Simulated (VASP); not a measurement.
# Ti3Si in VASP: single point with PBE

Aim: the single point of Ti3Si with PBE.

Program: VASP 6.6.1. These are calculated values, not measurements. Logs are shortened: lines on timing, memory, paths and dates and some standing lists are left out, and cuts for length are marked.

### Step 1. The cell of the first run

The cell holds a slab with vacuum, 4 atoms: a = 2.908 Å, b = 2.908 Å, c = 19.306 Å, α = 90.00°, β = 90.00°, γ = 90.00°.

### Step 2. Single point, PBE

The input, INCAR:

```
  PREC = Accurate
  ENCUT = 400
  EDIFF = 1E-6
  ISMEAR = 0
  SIGMA = 0.1
  LREAL = False
  LASPH = True
  NELM = 120
  ALGO = Normal
  ISIF = 2
  LWAVE = False
  LCHARG = False
  LDIPOL = True
  IDIPOL = 3
  DIPOL = 0.5 0.5 0.361
  GGA = PE
  NBANDS = 28
  GGA_COMPAT = False
  NELMDL = -8
```

The input, KPOINTS:

```
Automatic mesh
0
Gamma
  9 9 1
```

The input, POSCAR:

```
Ti3Si
1.0
    2.9075446931      0.0000000000      0.0000000000
    0.0000000000      2.9075446931      0.0000000000
    0.0000000000      0.0000000000     19.3059825779
Ti Si
3 1
Direct
    0.5000000000      0.5000000000      0.2071896617
    0.0000000000      0.0000000000      0.3057583565
    0.5000000000      0.5000000000      0.4043297225
    0.5000000000      1.0000000000      0.5263050467
```

Potentials or basis: VASP PAW PBE potentials, release 64 (Ti_sv, Si).

Run with:

```console
cat potpaw_PBE.64/Ti_sv/POTCAR potpaw_PBE.64/Si/POTCAR > POTCAR
mpirun -np 1 vasp_std > vasp.out
```

OUTCAR:

```text
PREC = Accurate
   ENCUT = 400
   EDIFF = 1E-6
   ISMEAR = 0
   LREAL = False
   LASPH = True
   NELM = 120
   ISIF = 2
   GGA = PE
   NELMDL = -8

 ion  position               nearest neighbor table
   1  0.500  0.500  0.207-   2 2.80   2 2.80   2 2.80   2 2.80
   2  0.000  0.000  0.306-   1 2.80   1 2.80   1 2.80   1 2.80   3 2.80   3 2.80   3 2.80   3 2.80

   3  0.500  0.500  0.404-   4 2.77   4 2.77   2 2.80   2 2.80   2 2.80   2 2.80
   4  0.500  0.000  0.526-   3 2.77   3 2.77

  LATTYP: Found a simple tetragonal cell.
 ALAT       =     2.9075446931
 C/A-ratio  =     6.6399607283

  Lattice vectors:

 A1 = (   2.9075446931,   0.0000000000,   0.0000000000)
 A2 = (   0.0000000000,   2.9075446931,   0.0000000000)
 A3 = (   0.0000000000,   0.0000000000,  19.3059825779)

Analysis of symmetry for initial positions (statically):
=====================================================================
 Subroutine PRICEL returns:
 Original cell was already a primitive cell.

 Routine SETGRP: Setting up the symmetry group for a
 simple tetragonal supercell.

 Subroutine GETGRP returns: Found  4 space group operations
 (whereof  4 operations were pure point group operations)
 out of a pool of 16 trial point group operations.

The static configuration has the point symmetry C_2v.

Analysis of symmetry for dynamics (positions and initial velocities):
=====================================================================
 Subroutine PRICEL returns:
 Original cell was already a primitive cell.

 Routine SETGRP: Setting up the symmetry group for a
 simple tetragonal supercell.

 Subroutine GETGRP returns: Found  4 space group operations
 (whereof  4 operations were pure point group operations)
 out of a pool of 16 trial point group operations.

The dynamic configuration has the point symmetry C_2v.

 Subroutine INISYM returns: Found  4 space group operations
 (whereof  4 operations are pure point group operations),
 and found     1 'primitive' translations

----------------------------------------------------------------------------------------

                                     Primitive cell

  volume of cell :     163.2092

  direct lattice vectors                    reciprocal lattice vectors
     2.907544693  0.000000000  0.000000000     0.343932804  0.000000000  0.000000000
     0.000000000  2.907544693  0.000000000     0.000000000  0.343932804  0.000000000
     0.000000000  0.000000000 19.305982578     0.000000000  0.000000000  0.051797415

  length of vectors
     2.907544693  2.907544693 19.305982578     0.343932804  0.343932804  0.051797415

  position of ions in fractional coordinates (direct lattice)
     0.500000000  0.500000000  0.207189662
     0.000000000  0.000000000  0.305758357
     0.500000000  0.500000000  0.404329723
     0.500000000  0.000000000  0.526305047

  ion indices of the primitive-cell ions
   primitive index   ion index
                 1           1
                 2           2
                 3           3
                 4           4

----------------------------------------------------------------------------------------

 KPOINTS: Automatic mesh

Automatic generation of k-mesh.
 Grid dimensions read from file:
 generate k-points for:    9    9    1

 Generating k-lattice:

  Cartesian coordinates                     Fractional coordinates (reciprocal lattice)
     0.038214756  0.000000000  0.000000000     0.111111111  0.000000000  0.000000000
     0.000000000  0.038214756  0.000000000     0.000000000  0.111111111  0.000000000
     0.000000000  0.000000000  0.051797415     0.000000000  0.000000000  1.000000000

  Length of vectors
     0.038214756  0.038214756  0.051797415

  Shift w.r.t. Gamma in fractional coordinates (k-lattice)
     0.000000000  0.000000000  0.000000000

 Subroutine IBZKPT returns following result:
 ===========================================

 Found     25 irreducible k-points:

 Following reciprocal coordinates:
            Coordinates               Weight
  0.000000  0.000000  0.000000      1.000000
  0.111111  0.000000  0.000000      2.000000
  0.000000  0.111111  0.000000      2.000000
  0.222222  0.000000  0.000000      2.000000
  0.000000  0.222222  0.000000      2.000000
  0.333333  0.000000  0.000000      2.000000
[... 16 lines left out ...]
  0.444444  0.333333  0.000000      4.000000
 -0.333333  0.444444  0.000000      4.000000
   k-points           NKPTS =     25   k-points in BZ     NKDIM =     25   number of bands    NBANDS=     28
   number of dos      NEDOS =    301   number of ions     NIONS =      4
   total plane-waves  NPLWV =  50400
   dimension x,y,z NGX =    20 NGY =   20 NGZ =  126
   dimension x,y,z NGXF=    40 NGYF=   40 NGZF=  252
   ions per type =               3   1
   NGX,Y,Z   is equivalent  to a cutoff of  11.44, 11.44, 10.85 a.u.
   NGXF,Y,Z  is equivalent  to a cutoff of  22.87, 22.87, 21.70 a.u.
 SYSTEM =  unknown system
   PREC   = accura    normal or accurate (medium, high low for compatibility)
   ISTART =      0    job   : 0-new  1-cont  2-samecut
   ICHARG =      2    charge: 1-file 2-atom 10-const
   ISPIN  =      1    spin polarized calculation?
   LNONCOLLINEAR =      F non collinear calculations
   LSORBIT =      F    spin-orbit coupling
   LASPH  =      T    aspherical Exc in radial PAW
   ENCUT  =  400.0 eV  29.40 Ry    5.42 a.u.   4.74  4.74 31.48*2*pi/ulx,y,z
   NELM   =    120;   NELMIN=  2; NELMDL= -8     # of ELM steps
   EDIFF  = 0.1E-05   stopping-criterion for ELM
   LREAL  =      F    real-space projection
   EDIFFG = 0.1E-04   stopping-criterion for IOM
   NSW    =      0    number of steps for IOM
   IBRION =     -1    ionic relax: 0-MD 1-quasi-New 2-CG
   NFREE  =      0    steps in history (QN), initial steepest desc. (CG)
   ISIF   =      2    stress and relaxation
   ISYM   =      2    0-nonsym 1-usesym 2-fastsym
   POTIM  = 0.5000    time-step for ionic-motion
   TEBEG  =    0.0;   TEEND  =   0.0 temperature during run
   PSTRESS=    0.0 pullay stress
   NELECT =      40.0000    total number of electrons
   NUPDOWN=      -1.0000    fix difference up-down
   EMIN   =  10.00;   EMAX   =-10.00  energy-range for DOS
   EFERMI =   0.00;   METHOD = LEGACY
   ISMEAR =     0;   SIGMA  =   0.10  broadening in eV -4-tet -1-fermi 0-gaus
   EFERMI_NEDOS =   21; number of points for ismear=-14 and -15
   IALGO  =     38    algorithm
   IMIX   =      4    mixing-type and parameters
     AMIX     =   0.40;   BMIX     =  1.00
     AMIX_MAG =   1.60;   BMIX_MAG =  1.00
  volume/ion in A,a.u.               =      40.80       275.35
  Fermi-wavevector in a.u.,A,eV,Ry     =   1.024503  1.936030 14.280764  1.049607
  Thomas-Fermi vector in A             =   2.158294
   LORBIT       =      0    0 simple, 1 ext, 2 COOP (PROOUT), +10 PAW based schemes
   GGA     = PE    functional components
   LHFCALC =     F    Hartree Fock is set to
   AEXX    =    0.0000 exact exchange contribution
   IVDW    =     0    specifies the selected vdW correction
   LEPSILON=     F    determine dielectric tensor
   LRPA    =     F    only Hartree local field effects (RPA)
 non-spin polarized calculation
 Gauss-broadening in eV      SIGMA  =   0.10
  energy-cutoff  :      400.00
  volume of cell :      163.21
 maximum number of plane-waves:      2987
   NGX =  9   NGY =  9   NGZ = 63

 dipolmoment           0.000000      0.000000     -0.277888 electrons x Angstroem

 number of electron      40.0000021 magnetization

 dipolmoment           0.000000      0.000000      0.069530 electrons x Angstroem

 Free energy of the ion-electron system (eV)
  ---------------------------------------------------
  ext. energy  EPLUGINS =         0.00000000
  ---------------------------------------------------
  free energy    TOTEN  =       -26.87212105 eV

  energy without entropy =      -26.83716351  energy(sigma->0) =      -26.85464228

 E-fermi :   0.9400     XC(G=0):  -5.7942

 val. band max:        0.9354130107   @ k =   0.3333   0.1111   0.0000
 cond. band min:       0.9420572315   @ k =   0.2222   0.0000   0.0000
 fundamental gap:      0.0066442208
 Fermi energy:         0.9400485512

 k-point     1 :       0.0000    0.0000    0.0000
  band No.  band energies     occupation
      1     -55.8590      2.00000
      2     -55.7548      2.00000
      3     -55.4519      2.00000
      4     -32.2948      2.00000
      5     -32.0834      2.00000
      6     -31.9130      2.00000
[... 20 lines left out ...]
     27       3.4314      0.00000
     28       3.4913      0.00000

 k-point     2 :       0.1111    0.0000    0.0000
  band No.  band energies     occupation
      1     -55.8528      2.00000
      2     -55.7488      2.00000
      3     -55.4494      2.00000
      4     -32.2868      2.00000
      5     -32.0956      2.00000
      6     -31.9419      2.00000
[... 20 lines left out ...]
     27       3.4150      0.00000
     28       3.6226      0.00000

 k-point     3 :       0.0000    0.1111    0.0000
  band No.  band energies     occupation
      1     -55.8528      2.00000
      2     -55.7487      2.00000
      3     -55.4495      2.00000
      4     -32.2864      2.00000
      5     -32.0948      2.00000
      6     -31.9485      2.00000
[... 20 lines left out ...]
     27       3.4316      0.00000
     28       3.5803      0.00000

 k-point     4 :       0.2222    0.0000    0.0000
  band No.  band energies     occupation
      1     -55.8374      2.00000
      2     -55.7333      2.00000
      3     -55.4435      2.00000
      4     -32.2753      2.00000
      5     -32.1426      2.00000
      6     -32.0262      2.00000
[... 578 lines left out ...]
     27       3.0021      0.00000
     28       3.5429      0.00000

 k-point    23 :       0.4444    0.3333    0.0000
  band No.  band energies     occupation
      1     -55.7784      2.00000
      2     -55.6727      2.00000
      3     -55.4033      2.00000
      4     -32.2426      2.00000
      5     -32.2347      2.00000
      6     -32.1994      2.00000
[... 20 lines left out ...]
     27       3.4035      0.00000
     28       3.8085      0.00000

 k-point    24 :      -0.3333    0.4444    0.0000
  band No.  band energies     occupation
      1     -55.7784      2.00000
      2     -55.6727      2.00000
      3     -55.4033      2.00000
      4     -32.2528      2.00000
      5     -32.2298      2.00000
      6     -32.1584      2.00000
[... 20 lines left out ...]
     27       3.1267      0.00000
     28       3.8692      0.00000

 [... further k-points ...]

------------------------ aborting loop because EDIFF is reached ----------------------------------------

 vacuum level on the upper side and lower side of the slab       (xc-potential included)         0.519        -0.965

  FORCE on cell =-STRESS in cart. coord.  units (eV):
  Direction    XX          YY          ZZ          XY          YZ          ZX
  --------------------------------------------------------------------------------------
  -------------------------------------------------------------------------------------
  Total       -4.3310986     -3.3236422      0.7757933      0.0000000      0.0000000      0.0000000
  in kB      -42.5171306    -32.6272250      7.6157359      0.0000000      0.0000000      0.0000000
  external PRESSURE =     -22.5095399 kB  Pullay stress =       0.0000000 kB

 VOLUME and BASIS-vectors are now :
 -----------------------------------------------------------------------------
  energy-cutoff  :      400.00
  volume of cell :      163.21
      direct lattice vectors                 reciprocal lattice vectors
     2.907544693  0.000000000  0.000000000     0.343932804  0.000000000  0.000000000
     0.000000000  2.907544693  0.000000000     0.000000000  0.343932804  0.000000000
     0.000000000  0.000000000 19.305982578     0.000000000  0.000000000  0.051797415

 POSITION                                       TOTAL-FORCE (eV/Angst)
 -----------------------------------------------------------------------------------
      1.45377      1.45377      4.00000         0.000000      0.000000      0.059474
      0.00000      0.00000      5.90297         0.000000      0.000000     -0.681400
      1.45377      1.45377      7.80598         0.000000      0.000000      0.621708
      1.45377      0.00000     10.16084         0.000000      0.000000      0.000218
 -----------------------------------------------------------------------------------
    total drift:                               -0.000000      0.000000      0.000609

  FREE ENERGIE OF THE ION-ELECTRON SYSTEM (eV)
  ---------------------------------------------------
  free  energy   TOTEN  =       -26.8721210495 eV

  energy  without entropy=      -26.8371635073  energy(sigma->0) =      -26.85464228

 vacuum level on the upper side and lower side of the slab         5.985         4.439
```

It took 2.8 min on 1 thread of Intel Xeon 8481C, shared host; peak memory 0.24 GiB.

Results:

```
Free energy            : -26.8721 eV
Largest force          : 0.681 eV/Å
Band gap on the k mesh : zero (bands 20 and 21 overlap by 0.52 eV)
```

Forces on the atoms (eV/Å):
```
Ti   0.000  0.000  0.059
Ti   0.000  0.000 -0.681
Ti   0.000  0.000  0.622
Si   0.000  0.000  0.000
```
